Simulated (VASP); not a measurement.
# Ti (P6_3/mmc) in VASP: further runs, part 2 of 2

VASP 6.6.1. Earlier steps stand in the parts before.

### Step 3. Relaxation of cell and atoms, PBEsol, target pressure 0.59 GPa, at which the enthalpy is minimised

This run uses another cell than the first one, of 16.65 Å³/atom.

INCAR reads:

```
SYSTEM = Ti
PREC = Accurate
ENCUT = 600
EDIFF = 1E-7
ISMEAR = -1
SIGMA = 0.08
LREAL = .False.
LASPH = .True.
NELM = 80
ALGO = Normal
ISIF = 3
LWAVE = .False.
LCHARG = .False.
GGA = PS
IBRION = 2
NSW = 32
EDIFFG = -0.005
PSTRESS = 5.8999999999999995
```

KPOINTS reads:

```
regular mesh
0
Gamma
  15 15 8
  0 0 0
```

POSCAR reads:

```
Ti
1.0
    2.8968165544      0.0000000000      0.0000000000
   -1.4484082772      2.5087167262      0.0000000000
    0.0000000000      0.0000000000      4.5832700213
Ti
2
Direct
    0.3333333333      0.6666666667      0.2500000000
    0.6666666667      0.3333333333      0.7500000000
```

Potentials or basis: VASP PAW PBE potentials, release 64 (Ti_sv).

The run is started by

```bash
cat potpaw_PBE.64/Ti_sv/POTCAR > POTCAR
mpirun -np 1 vasp_std > vasp.out
```

OUTCAR:

```text
SYSTEM = Ti
   PREC = Accurate
   ENCUT = 600
   EDIFF = 1E-7
   ISMEAR = -1
   LREAL = .False.
   LASPH = .True.
   NELM = 80
   ISIF = 3
   GGA = PS
   IBRION = 2
   NSW = 32
   EDIFFG = -0.005
   PSTRESS = 5.8999999999999995

 ion  position               nearest neighbor table
   1  0.333  0.667  0.250-   2 2.84   2 2.84   2 2.84   2 2.84   2 2.84   2 2.84
   2  0.667  0.333  0.750-   1 2.84   1 2.84   1 2.84   1 2.84   1 2.84   1 2.84

  LATTYP: Found a hexagonal cell.
 ALAT       =     2.8968165544
 C/A-ratio  =     1.5821747547

  Lattice vectors:

 A1 = (   2.8968165544,   0.0000000000,   0.0000000000)
 A2 = (  -1.4484082772,   2.5087167262,   0.0000000000)
 A3 = (   0.0000000000,   0.0000000000,   4.5832700213)

Analysis of symmetry for initial positions (statically):
=====================================================================
 Subroutine PRICEL returns:
 Original cell was already a primitive cell.

 Routine SETGRP: Setting up the symmetry group for a
 hexagonal supercell.

 Subroutine GETGRP returns: Found 24 space group operations
 (whereof 12 operations were pure point group operations)
 out of a pool of 24 trial point group operations.

The static configuration has the point symmetry D_3d.
 The point group associated with its full space group is D_6h.

Analysis of symmetry for dynamics (positions and initial velocities):
=====================================================================
 Subroutine PRICEL returns:
 Original cell was already a primitive cell.

 Routine SETGRP: Setting up the symmetry group for a
 hexagonal supercell.

 Subroutine GETGRP returns: Found 24 space group operations
 (whereof 12 operations were pure point group operations)
 out of a pool of 24 trial point group operations.

The dynamic configuration has the point symmetry D_3d.
 The point group associated with its full space group is D_6h.

 Subroutine INISYM returns: Found 24 space group operations
 (whereof 12 operations are pure point group operations),
 and found     1 'primitive' translations

----------------------------------------------------------------------------------------

                                     Primitive cell

  volume of cell :      33.3080

  direct lattice vectors                    reciprocal lattice vectors
     2.896816554  0.000000000  0.000000000     0.345206533  0.199305085  0.000000000
    -1.448408277  2.508716726  0.000000000     0.000000000  0.398610170  0.000000000
     0.000000000  0.000000000  4.583270021     0.000000000  0.000000000  0.218184832

  length of vectors
     2.896816554  2.896816554  4.583270021     0.398610170  0.398610170  0.218184832

  position of ions in fractional coordinates (direct lattice)
     0.333333333  0.666666667  0.250000000
     0.666666667  0.333333333  0.750000000

  ion indices of the primitive-cell ions
   primitive index   ion index
                 1           1
                 2           2

----------------------------------------------------------------------------------------

 KPOINTS: regular mesh

Automatic generation of k-mesh.
 Grid dimensions read from file:
 generate k-points for:   15   15    8

 Generating k-lattice:

[... 43 lines left out ...]
   k-points           NKPTS =    135   k-points in BZ     NKDIM =    135   number of bands    NBANDS=     16
   number of dos      NEDOS =    301   number of ions     NIONS =      2
   total plane-waves  NPLWV =  23040
   dimension x,y,z NGX =    24 NGY =   24 NGZ =   40
   dimension x,y,z NGXF=    48 NGYF=   48 NGZF=   80
   ions per type =               2
   NGX,Y,Z   is equivalent  to a cutoff of  13.77, 13.77, 14.51 a.u.
   NGXF,Y,Z  is equivalent  to a cutoff of  27.55, 27.55, 29.02 a.u.
 SYSTEM =  Ti
   PREC   = accura    normal or accurate (medium, high low for compatibility)
   ISTART =      0    job   : 0-new  1-cont  2-samecut
   ICHARG =      2    charge: 1-file 2-atom 10-const
   ISPIN  =      1    spin polarized calculation?
   LNONCOLLINEAR =      F non collinear calculations
   LSORBIT =      F    spin-orbit coupling
   LASPH  =      T    aspherical Exc in radial PAW
   ENCUT  =  600.0 eV  44.10 Ry    6.64 a.u.   5.79  5.79  9.15*2*pi/ulx,y,z
   NELM   =     80;   NELMIN=  2; NELMDL= -5     # of ELM steps
   EDIFF  = 0.1E-06   stopping-criterion for ELM
   LREAL  =      F    real-space projection
   EDIFFG = -.5E-02   stopping-criterion for IOM
   NSW    =     32    number of steps for IOM
   IBRION =      2    ionic relax: 0-MD 1-quasi-New 2-CG
   NFREE  =      1    steps in history (QN), initial steepest desc. (CG)
   ISIF   =      3    stress and relaxation
   ISYM   =      2    0-nonsym 1-usesym 2-fastsym
   POTIM  = 0.5000    time-step for ionic-motion
   TEBEG  =    0.0;   TEEND  =   0.0 temperature during run
   PSTRESS=    5.9 pullay stress
   NELECT =      24.0000    total number of electrons
   NUPDOWN=      -1.0000    fix difference up-down
   EMIN   =  10.00;   EMAX   =-10.00  energy-range for DOS
   EFERMI =   0.00;   METHOD = LEGACY
   ISMEAR =    -1;   SIGMA  =   0.08  broadening in eV -4-tet -1-fermi 0-gaus
   EFERMI_NEDOS =   21; number of points for ismear=-14 and -15
   IALGO  =     38    algorithm
   IMIX   =      4    mixing-type and parameters
     AMIX     =   0.40;   BMIX     =  1.00
     AMIX_MAG =   1.60;   BMIX_MAG =  1.00
  volume/ion in A,a.u.               =      16.65       112.39
  Fermi-wavevector in a.u.,A,eV,Ry     =   1.467673  2.773499 29.307810  2.154063
  Thomas-Fermi vector in A             =   2.583262
   LORBIT       =      0    0 simple, 1 ext, 2 COOP (PROOUT), +10 PAW based schemes
   GGA     = PS    functional components
   LHFCALC =     F    Hartree Fock is set to
   AEXX    =    0.0000 exact exchange contribution
   IVDW    =     0    specifies the selected vdW correction
   LEPSILON=     F    determine dielectric tensor
   LRPA    =     F    only Hartree local field effects (RPA)
 conjugate gradient relaxation of ions
 non-spin polarized calculation
  energy-cutoff  :      600.00
  volume of cell :       33.31
 maximum number of plane-waves:      1134
 NGX is ok and might be reduce to    24

--------------------------------------- Ionic step        1  -------------------------------------------

 number of electron      23.9999998 magnetization

 Free energy of the ion-electron system (eV)
  ---------------------------------------------------
  ext. energy  EPLUGINS =         0.00000000
  ---------------------------------------------------
  free energy    TOTEN  =       -16.70019039 eV

  energy without entropy =      -16.65412451  energy(sigma->0) =      -16.67715745

------------------------ aborting loop because EDIFF is reached ----------------------------------------

  FORCE on cell =-STRESS in cart. coord.  units (eV):
  Direction    XX          YY          ZZ          XY          YZ          ZX
  --------------------------------------------------------------------------------------
  -------------------------------------------------------------------------------------
  Total        0.0590397      0.0590397      0.0594899      0.0000000     -0.0000000      0.0000000
  in kB        2.8399218      2.8399218      2.8615794      0.0000000     -0.0000000      0.0000000
  external PRESSURE =      -3.0528590 kB  Pullay stress =       5.9000000 kB
[... 63 lines left out ...]
--------------------------------------- Ionic step        3  -------------------------------------------

 number of electron      23.9999999 magnetization

 Free energy of the ion-electron system (eV)
  ---------------------------------------------------
  ext. energy  EPLUGINS =         0.00000000
  ---------------------------------------------------
  free energy    TOTEN  =       -16.69995612 eV

  energy without entropy =      -16.65400539  energy(sigma->0) =      -16.67698076

 E-fermi :   8.6759     XC(G=0): -11.8497

 val. band max:        8.6736481842   @ k =   0.2667   0.2000   0.5000
 cond. band min:       8.6766097076   @ k =   0.1333   0.0667   0.3750
 fundamental gap:      0.0029615233
 Fermi energy:         8.6758747470

 k-point     1 :       0.0000    0.0000    0.0000
  band No.  band energies     occupation
      1     -47.8645      2.00000
      2     -47.6967      2.00000
      3     -24.6103      2.00000
      4     -23.8669      2.00000
      5     -23.8669      2.00000
      6     -23.7788      2.00000
[... 433 lines left out ...]
      3     -24.3642      2.00000
      4     -24.2226      2.00000
      5     -24.1939      2.00000
      6     -24.1318      2.00000
[... 8 lines left out ...]
     15      10.0953      0.00000
     16      11.9154      0.00000

 [... further k-points ...]

------------------------ aborting loop because EDIFF is reached ----------------------------------------

  FORCE on cell =-STRESS in cart. coord.  units (eV):
  Direction    XX          YY          ZZ          XY          YZ          ZX
  --------------------------------------------------------------------------------------
  -------------------------------------------------------------------------------------
  Total        0.1221171      0.1221171      0.1239900      0.0000000      0.0000000      0.0000000
  in kB        5.8893016      5.8893016      5.9796255      0.0000000      0.0000000      0.0000000
  external PRESSURE =       0.0194096 kB  Pullay stress =       5.9000000 kB
[... 21 lines left out ...]
  energy  without entropy=      -16.6540053925  energy(sigma->0) =      -16.67698076

  enthalpy is  TOTEN    =       -16.5776172069 eV   P V=        0.1223389138

 reached required accuracy - stopping structural energy minimisation
```

CONTCAR:

```text
Ti
   1.00000000000000
     2.8943106932549991    0.0000000000000000    0.0000000000000000
    -1.4471553466274996    2.5065465867900625   -0.0000000000000000
     0.0000000000000000   -0.0000000000000000    4.5793333711334592
  Ti
     2
Direct
     0.3333333332999970    0.6666666667000030    0.2500000000000000
     0.6666666667000030    0.3333333332999970    0.7500000000000000

  0.00000000E+00  0.00000000E+00  0.00000000E+00
  0.00000000E+00  0.00000000E+00  0.00000000E+00
```

It took 4.5 min on 1 thread of Intel Xeon 8259CL, shared host; peak memory 0.22 GiB.

What came out:

```
Free energy                                                : -16.7000 eV
Relaxed volume                                             : 16.61 Å³/atom
Relaxed cell                                               : a = 2.894 Å, b = 2.894 Å, c = 4.579 Å, α = 90.00°, β = 90.00°, γ = 120.00°
Space group after relaxing (to 0.1 Å)                      : P6_3/mmc (No. 194)
Energy change on relaxing (the run minimises the enthalpy) : +0.1 meV/atom
Ionic steps                                                : 3
Pressure after relaxing                                    : 0.6 GPa
Band gap on the k mesh                                     : zero (bands 12 and 13 overlap by 1.03 eV)
```

Step by step:
```csv
step,energy change (eV),largest force (eV/Å),pressure (GPa),volume (Å³)
1,0.0000,0.0000,0.28,33.31
2,0.0005,0.0000,0.83,33.16
3,0.0002,0.0000,0.59,33.22
```

Final structure:
```xyz
2
Lattice="2.8943 0.0000 0.0000 -1.4472 2.5065 0.0000 0.0000 0.0000 4.5793" Properties=species:S:1:pos:R:3 pbc="T T T"
Ti    0.0000    1.6710    1.1448
Ti    1.4472    0.8355    3.4345
```

Caveat: the cell is relaxed towards a set pressure, so the run minimises the enthalpy, not the energy; the PAW data sets were made with another functional, which shifts forces and pressure a little.
